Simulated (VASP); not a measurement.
# MnO (Pm-3m) in VASP: a series of runs

Runs on MnO. Level: LDA+U. Tasks: single point.

Program: VASP 6.6.1. These are calculated values, not measurements. Logs are shortened: lines on timing, memory, paths and dates and some standing lists are left out, and cuts for length are marked.

### 1 The cell of the first run

It takes space group Pm-3m (No. 221, cubic). The conventional cell has a = 2.672 Å, b = 2.672 Å, c = 2.672 Å, α = 90.00°, β = 90.00°, γ = 90.00°. Mn (site symmetry m-3m) has 8 O at 2.31 Å and 6 Mn at 2.67 Å within 3.1 Å. O (site symmetry m-3m) has 8 Mn at 2.31 Å and 6 O at 2.67 Å within 3.1 Å.

### 2 Single point, LDA+U, collinear spin, antiferromagnetic start

The input, INCAR:

```
ALGO     = Normal         # electronic algorithm
EDIFF    = 1E-6           # SCF threshold, eV
ENCUT    = 700            # plane-wave cutoff, eV
GGA_COMPAT= F            
ISIF     = 2              # what is computed and relaxed
ISMEAR   = 0              # smearing method
ISPIN    = 2              # spin polarisation
LASPH    = T              # aspherical terms in the spheres
LCHARG   = F              # write CHGCAR
LDAU     = T              # DFT+U
LDAUJ    = 0 0          
LDAUL    = 2 -1           # shell
LDAUPRINT= 1            
LDAUTYPE = 2            
LDAUU    = 6 0            # U, eV
LMAXMIX  = 4              # l up to which the mixer works
LORBIT   = 11             # projections on sites
LREAL    = F              # projectors in reciprocal space
LWAVE    = F              # write WAVECAR
MAGMOM   = 4.27 -4.27 0 0 # initial moments
NBANDS   = 33             # bands
NELM     = 200            # most SCF steps
PREC     = Accurate       # precision mode
SIGMA    = 0.05           # smearing width, eV
```

The input, KPOINTS:

```
k-points
0
Gamma
  7 7 7
```

The input, POSCAR:

```
MnO
1.0
    2.6723886600      0.0000000000      2.6723886600
    0.0000000000      2.6723886600      2.6723886600
    0.0000000000      0.0000000000      5.3447773200
Mn O
2 2
Direct
    0.0000000000      0.0000000000      0.0000000000
    0.0000000000      0.0000000000      0.5000000000
    0.5000000000      0.5000000000      0.7500000000
    0.5000000000      0.5000000000      0.2500000000
```

Potentials or basis: VASP PAW LDA potentials, release 64 (Mn_sv, O).

Started as:

```bash
$ cat potpaw_LDA.64/Mn_sv/POTCAR potpaw_LDA.64/O/POTCAR > POTCAR
$ mpirun -np 1 vasp_std > vasp.out
```

OUTCAR:

```text
EDIFF = 1E-6
   ENCUT = 700
   ISIF = 2
   ISMEAR = 0
   ISPIN = 2
   LASPH = T
   LORBIT = 11
   LREAL = F
   NELM = 200
   PREC = Accurate

 ion  position               nearest neighbor table
   1  0.000  0.000  0.000-   3 2.31   3 2.31   4 2.31   3 2.31   4 2.31   4 2.31   3 2.31   4 2.31
                             2 2.67   2 2.67   2 2.67   2 2.67   2 2.67   2 2.67
   2  0.000  0.000  0.500-   4 2.31   3 2.31   4 2.31   3 2.31   4 2.31   3 2.31   4 2.31   3 2.31
                             1 2.67   1 2.67   1 2.67   1 2.67   1 2.67   1 2.67
   3  0.500  0.500  0.750-   2 2.31   1 2.31   2 2.31   1 2.31   2 2.31   1 2.31   2 2.31   1 2.31

   4  0.500  0.500  0.250-   1 2.31   1 2.31   2 2.31   1 2.31   2 2.31   2 2.31   1 2.31   2 2.31

  LATTYP: Found a face centered cubic cell.
 ALAT       =     5.3447773200

  Lattice vectors:

 A1 = (   2.6723886600,  -2.6723886600,   0.0000000000)
 A2 = (   2.6723886600,   0.0000000000,   2.6723886600)
 A3 = (   0.0000000000,  -2.6723886600,   2.6723886600)

Analysis of symmetry for initial positions (statically):
=====================================================================
 Subroutine PRICEL returns following result:

  LATTYP: Found a simple cubic cell.
 ALAT       =     2.6723886600
[... 12 lines left out ...]
 Subroutine GETGRP returns: Found 48 space group operations
 (whereof 48 operations were pure point group operations)
 out of a pool of 48 trial point group operations.

The static configuration has the point symmetry O_h .

Analysis of symmetry for dynamics (positions and initial velocities):
=====================================================================
 Subroutine PRICEL returns following result:

  LATTYP: Found a simple cubic cell.
 ALAT       =     2.6723886600
[... 12 lines left out ...]
 Subroutine GETGRP returns: Found 48 space group operations
 (whereof 48 operations were pure point group operations)
 out of a pool of 48 trial point group operations.

The dynamic configuration has the point symmetry O_h .

Analysis of structural, dynamic, and magnetic symmetry:
=====================================================================
 Subroutine PRICEL returns following result:

  LATTYP: Found a simple cubic cell.
 ALAT       =     2.6723886600
[... 12 lines left out ...]
 Subroutine GETGRP returns: Found 48 space group operations
 (whereof 48 operations were pure point group operations)
 out of a pool of 48 trial point group operations.

The overall configuration has the point symmetry O_h .

 Subroutine INISYM returns: Found 48 space group operations
 (whereof 48 operations are pure point group operations),
 and found     2 'primitive' translations

----------------------------------------------------------------------------------------

                                     Primitive cell

  volume of cell :      19.0853

  direct lattice vectors                    reciprocal lattice vectors
     0.000000000 -2.672388660  0.000000000     0.000000000 -0.374197068  0.000000000
     2.672388660  0.000000000  0.000000000     0.374197068  0.000000000  0.000000000
     0.000000000  0.000000000  2.672388660     0.000000000  0.000000000  0.374197068
[... 147 lines left out ...]
  o =  0.0236  v =  0.0000  0.0000  0.0000  0.0000  0.0000 -0.0000 -0.0000 -0.5896 -0.0000 -0.8077      0.0000  0.0000  0.0000  0.0000  0.0000  0.0000  0.0000  0.0000  0.0000  0.0000
  o =  0.0464  v =  0.0000  0.0000  0.0000  0.0000  0.0000 -0.0124 -0.9993  0.0000  0.0354  0.0000      0.0000  0.0000  0.0000  0.0000  0.0000  0.0000  0.0000  0.0000  0.0000  0.0000
  o =  0.0464  v =  0.0000  0.0000  0.0000  0.0000  0.0000  0.0025 -0.0354  0.0000 -0.9994  0.0000      0.0000  0.0000  0.0000  0.0000  0.0000  0.0000  0.0000  0.0000  0.0000  0.0000
  o =  0.0464  v =  0.0000  0.0000  0.0000  0.0000  0.0000  0.9999 -0.0123 -0.0000  0.0029 -0.0000      0.0000  0.0000  0.0000  0.0000  0.0000  0.0000  0.0000  0.0000  0.0000  0.0000
  o =  0.8931  v =  0.0000 -0.0000 -0.9989 -0.0000  0.0470  0.0000  0.0000  0.0000  0.0000  0.0000      0.0000  0.0000  0.0000  0.0000  0.0000  0.0000  0.0000  0.0000  0.0000  0.0000
  o =  0.8931  v =  0.0000  0.0000  0.0470 -0.0000  0.9989  0.0000  0.0000  0.0000  0.0000  0.0000      0.0000  0.0000  0.0000  0.0000  0.0000  0.0000  0.0000  0.0000  0.0000  0.0000
  o =  0.9491  v =  1.0000  0.0000  0.0000  0.0000  0.0000  0.0000  0.0000  0.0000  0.0000  0.0000      0.0000  0.0000  0.0000  0.0000  0.0000  0.0000  0.0000  0.0000  0.0000  0.0000
  o =  0.9491  v =  0.0000  0.6160 -0.0000  0.7878  0.0000  0.0000  0.0000  0.0000  0.0000  0.0000      0.0000  0.0000  0.0000  0.0000  0.0000  0.0000  0.0000  0.0000  0.0000  0.0000
  o =  0.9491  v =  0.0000  0.7878 -0.0000 -0.6160 -0.0000  0.0000  0.0000  0.0000  0.0000  0.0000      0.0000  0.0000  0.0000  0.0000  0.0000  0.0000  0.0000  0.0000  0.0000  0.0000

atom =   2  type =  1  l = 2

 onsite density matrix

spin component  1

  0.0464 -0.0000 -0.0000  0.0000 -0.0000
 -0.0000  0.0464  0.0000  0.0000 -0.0000
 -0.0000  0.0000  0.0236 -0.0000 -0.0000
  0.0000  0.0000 -0.0000  0.0464 -0.0000
 -0.0000 -0.0000 -0.0000 -0.0000  0.0236

spin component  2

  0.9491  0.0000  0.0000  0.0000  0.0000
  0.0000  0.9491  0.0000  0.0000  0.0000
  0.0000  0.0000  0.8931  0.0000  0.0000
  0.0000  0.0000  0.0000  0.9491  0.0000
  0.0000  0.0000  0.0000  0.0000  0.8931

 occupancies and eigenvectors

  o =  0.0236  v =  0.0000  0.0000  0.2333  0.0000  0.9724  0.0000  0.0000  0.0000  0.0000  0.0000      0.0000  0.0000  0.0000  0.0000  0.0000  0.0000  0.0000  0.0000  0.0000  0.0000
  o =  0.0236  v = -0.0000  0.0000 -0.9724 -0.0000  0.2333  0.0000  0.0000  0.0000  0.0000  0.0000      0.0000  0.0000  0.0000  0.0000  0.0000  0.0000  0.0000  0.0000  0.0000  0.0000
  o =  0.0464  v =  0.0011  1.0000  0.0000  0.0030 -0.0000  0.0000  0.0000  0.0000  0.0000  0.0000      0.0000  0.0000  0.0000  0.0000  0.0000  0.0000  0.0000  0.0000  0.0000  0.0000
  o =  0.0464  v = -0.0025 -0.0030 -0.0000  1.0000 -0.0000  0.0000  0.0000  0.0000  0.0000  0.0000      0.0000  0.0000  0.0000  0.0000  0.0000  0.0000  0.0000  0.0000  0.0000  0.0000
  o =  0.0464  v =  1.0000 -0.0011 -0.0000  0.0025 -0.0000  0.0000  0.0000  0.0000  0.0000  0.0000      0.0000  0.0000  0.0000  0.0000  0.0000  0.0000  0.0000  0.0000  0.0000  0.0000
  o =  0.8931  v =  0.0000  0.0000  0.0000  0.0000  0.0000  0.0000 -0.0000  0.9999 -0.0000  0.0110      0.0000  0.0000  0.0000  0.0000  0.0000  0.0000  0.0000  0.0000  0.0000  0.0000
  o =  0.8931  v =  0.0000  0.0000  0.0000  0.0000  0.0000  0.0000 -0.0000 -0.0110 -0.0000  0.9999      0.0000  0.0000  0.0000  0.0000  0.0000  0.0000  0.0000  0.0000  0.0000  0.0000
  o =  0.9491  v =  0.0000  0.0000  0.0000  0.0000  0.0000  1.0000  0.0000  0.0000  0.0000  0.0000      0.0000  0.0000  0.0000  0.0000  0.0000  0.0000  0.0000  0.0000  0.0000  0.0000
  o =  0.9491  v =  0.0000  0.0000  0.0000  0.0000  0.0000  0.0000  0.9973  0.0000  0.0733  0.0000      0.0000  0.0000  0.0000  0.0000  0.0000  0.0000  0.0000  0.0000  0.0000  0.0000
  o =  0.9491  v =  0.0000  0.0000  0.0000  0.0000  0.0000  0.0000  0.0733 -0.0000 -0.9973 -0.0000      0.0000  0.0000  0.0000  0.0000  0.0000  0.0000  0.0000  0.0000  0.0000  0.0000

 number of electron      41.9999994 magnetization      -0.0000000

 Free energy of the ion-electron system (eV)
  ---------------------------------------------------
  ext. energy  EPLUGINS =         0.00000000
  ---------------------------------------------------
  free energy    TOTEN  =       -29.98258898 eV

  energy without entropy =      -29.98258898  energy(sigma->0) =      -29.98258898

 E-fermi :   9.3807     XC(G=0): -13.3345

 val. band max:        9.0617349497   @ k =   0.4286   0.2857   0.0000
 cond. band min:      11.2228185735   @ k =   0.0000   0.0000   0.0000
 fundamental gap:      2.1610836238
 Fermi energy:         9.3806509075

 spin component 1

 k-point     1 :       0.0000    0.0000    0.0000
  band No.  band energies     occupation
      1     -70.4434      1.00000
      2     -65.8574      1.00000
      3     -39.6863      1.00000
      4     -39.6863      1.00000
      5     -39.6863      1.00000
      6     -35.2206      1.00000
[... 709 lines left out ...]
     32      23.6247      0.00000
     33      26.4882      0.00000
 Fermi energy:         9.3806509075

 spin component 2

 k-point     1 :       0.0000    0.0000    0.0000
  band No.  band energies     occupation
      1     -70.4434      1.00000
      2     -65.8574      1.00000
      3     -39.6863      1.00000
      4     -39.6863      1.00000
      5     -39.6863      1.00000
      6     -35.2206      1.00000
[... 709 lines left out ...]
     32      23.6247      0.00000
     33      26.5219      0.00000

------------------------ aborting loop because EDIFF is reached ----------------------------------------

  FORCE on cell =-STRESS in cart. coord.  units (eV):
  Direction    XX          YY          ZZ          XY          YZ          ZX
  --------------------------------------------------------------------------------------
  -------------------------------------------------------------------------------------
  Total        0.2275459      0.2275459      0.2275459      0.0000000      0.0000000      0.0000000
  in kB        9.5510404      9.5510404      9.5510404      0.0000000      0.0000000      0.0000000
  external PRESSURE =       9.5510404 kB  Pullay stress =       0.0000000 kB

 VOLUME and BASIS-vectors are now :
 -----------------------------------------------------------------------------
  energy-cutoff  :      700.00
  volume of cell :       38.17
      direct lattice vectors                 reciprocal lattice vectors
     2.672388660  0.000000000  2.672388660     0.374197068  0.000000000  0.000000000
     0.000000000  2.672388660  2.672388660     0.000000000  0.374197068  0.000000000
     0.000000000  0.000000000  5.344777320    -0.187098534 -0.187098534  0.187098534

 POSITION                                       TOTAL-FORCE (eV/Angst)
 -----------------------------------------------------------------------------------
      0.00000      0.00000      0.00000        -0.000000      0.000000      0.000000
      0.00000      0.00000      2.67239        -0.000000      0.000000      0.000000
      1.33619      1.33619      6.68097         0.000000      0.000000     -0.000000
      1.33619      1.33619      4.00858        -0.000000     -0.000000     -0.000000
 -----------------------------------------------------------------------------------
    total drift:                               -0.000000     -0.000000      0.000000

  FREE ENERGIE OF THE ION-ELECTRON SYSTEM (eV)
  ---------------------------------------------------
  free  energy   TOTEN  =       -29.9825889838 eV

  energy  without entropy=      -29.9825889838  energy(sigma->0) =      -29.98258898

 total charge

# of ion       s       p       d       tot
------------------------------------------
    1        2.128   6.019   4.793  12.940
    2        2.128   6.019   4.793  12.940
    3        1.549   3.427   0.000   4.976
    4        1.549   3.427   0.000   4.976
--------------------------------------------------
tot          7.354  18.890   9.587  35.831

 magnetization (x)

# of ion       s       p       d       tot
------------------------------------------
    1        0.015   0.013   4.427   4.455
    2       -0.015  -0.013  -4.427  -4.455
    3        0.000   0.000   0.000   0.000
    4        0.000   0.000   0.000   0.000
--------------------------------------------------
tot          0.000   0.000   0.000   0.000
```

Wall time 2.9 min (1 thread of AMD EPYC 7R13 (Zen 3), shared host); peak memory 0.2 GiB.

Results:

```yaml
Free_energy: -29.9826 eV
Pressure: 1.0 GPa
Band_gap_on_the_k_mesh: 2.16 eV
Net_moment: 0.00 μB per cell
Site_moments: Mn +4.46, -4.46; O +0.00 μB
Valence_electrons_inside_the_program's_atomic_spheres: Mn 12.94; O 4.98
```

Eigenvalues of the final occupation matrices:
| site | spin | trace | eigenvalues |
| --- | --- | --- | --- |
| site 1 d | 1 | 4.63 | 0.89 0.89 0.95 0.95 0.95 |
| site 1 d | 2 | 0.19 | 0.02 0.02 0.05 0.05 0.05 |
| site 2 d | 1 | 0.19 | 0.02 0.02 0.05 0.05 0.05 |
| site 2 d | 2 | 4.63 | 0.89 0.89 0.95 0.95 0.95 |

Caveat: an odd mesh through Γ misses points on the zone boundary, where band edges can lie. The state reached can hang on the start; a lower one may exist.

### 3 Single point, LDA+U, collinear spin, ferromagnetic start

The input, INCAR:

```
SYSTEM = MnO
PREC = Accurate
ENCUT = 700
EDIFF = 1E-6
ISMEAR = 0
SIGMA = 0.05
LREAL = .FALSE.
LASPH = .TRUE.
NELM = 200
ALGO = Normal
ISIF = 2
LWAVE = .FALSE.
LCHARG = .FALSE.
ISPIN = 2
MAGMOM = 4.35 4.35 0.19 0.19
LORBIT = 11
LMAXMIX = 4
LDAU = .TRUE.
LDAUTYPE = 2
LDAUL = 2 -1
LDAUU = 6 0
LDAUJ = 0 0
LDAUPRINT = 1
NBANDS = 33
GGA_COMPAT = .FALSE.
```

The input, KPOINTS:

```
regular mesh
0
G
  7 7 7
  0 0 0
```

POSCAR is that of step 2.

Potentials or basis: VASP PAW LDA potentials, release 64 (Mn_sv, O).

Started as:

```bash
$ cat potpaw_LDA.64/Mn_sv/POTCAR potpaw_LDA.64/O/POTCAR > POTCAR
$ mpirun -np 1 vasp_std > vasp.out
```

It took 2 min on 1 thread of Intel Xeon Platinum 8488C (Sapphire Rapids), shared host; peak memory 0.24 GiB.

Results (log left out):

```
Free energy                                           : -29.4958 eV
Pressure                                              : 8.5 GPa
Band gap on the k mesh                                : 1.02 eV
Net moment                                            : 10.00 μB per cell
Site moments                                          : Mn +4.54; O +0.18 μB
Valence electrons inside the program's atomic spheres : Mn 12.95; O 4.99
```

Levels at points of the mesh, in eV from the valence-band top:
Spin up:
```tsv
k point	band 22	band 23	band 24	band 25	band 26	band 27	band 28	band 29	band 30	band 31
(0.00, 0.00, 0.00)	-1.99	-1.99	-0.27	-0.27	-0.27	1.02	6.67	6.67	6.67	14.41
```
Spin down:
```csv
k point,band 13,band 14,band 15,band 16,band 17,band 18,band 19,band 20
"(0.00, 0.00, 0.00)",-5.00,-1.54,-1.54,-1.54,1.65,1.65,2.41,5.71
```

Eigenvalues of the final occupation matrices:
```csv
site,spin,trace,eigenvalues
site 1 d,1,4.68,0.92 0.92 0.95 0.95 0.95
site 1 d,2,0.15,0.01 0.01 0.04 0.04 0.04
site 2 d,1,4.68,0.92 0.92 0.95 0.95 0.95
site 2 d,2,0.15,0.01 0.01 0.04 0.04 0.04
```

Caveat: the cell stands under pressure; an odd mesh through Γ misses points on the zone boundary, where band edges can lie; the run started ferromagnetic, and an antiferromagnetic order may lie lower in energy.
